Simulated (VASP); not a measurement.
A run of VASP 6.6.1:

INCAR

```
PREC = Accurate
ENCUT = 520
EDIFF = 1E-6
ISMEAR = 0
SIGMA = 0.02
LREAL = F
LASPH = T
NELM = 120
ALGO = Normal
ISIF = 2
LWAVE = F
LCHARG = F
LDIPOL = T
IDIPOL = 3
DIPOL = 0.5 0.5 0.500
GGA = PE
IVDW = 12
NBANDS = 16
GGA_COMPAT = F
NELMDL = -8
```

The input KPOINTS:

```
Automatic mesh
0
Gamma
  9 9 1
```

Contents of POSCAR:

```
ZnO
1.0
    3.3610000000      0.0000000000      0.0000000000
   -1.6805000000      2.9107113821      0.0000000000
    0.0000000000      0.0000000000     28.0000000000
Zn O
1 1
Direct
    0.3333333333      0.6666666667      0.5025535714
    0.6666666667      0.3333333333      0.4974464286
```

Potentials or basis: VASP PAW PBE potentials, release 64 (Zn, O).

Launch:

```console
$ cat potpaw_PBE.64/Zn/POTCAR potpaw_PBE.64/O/POTCAR > POTCAR
$ mpirun -np 1 vasp_std > vasp.out
```

Hardware: 1 thread of Intel Xeon 8481C, with other jobs on the host.

Task: How long does it take, and how much memory?

Result: Wall time 2.5 min on 1 thread of Intel Xeon 8481C (shared host), peak memory 0.4 GiB. Counts: scf iterations 25, k points 12.
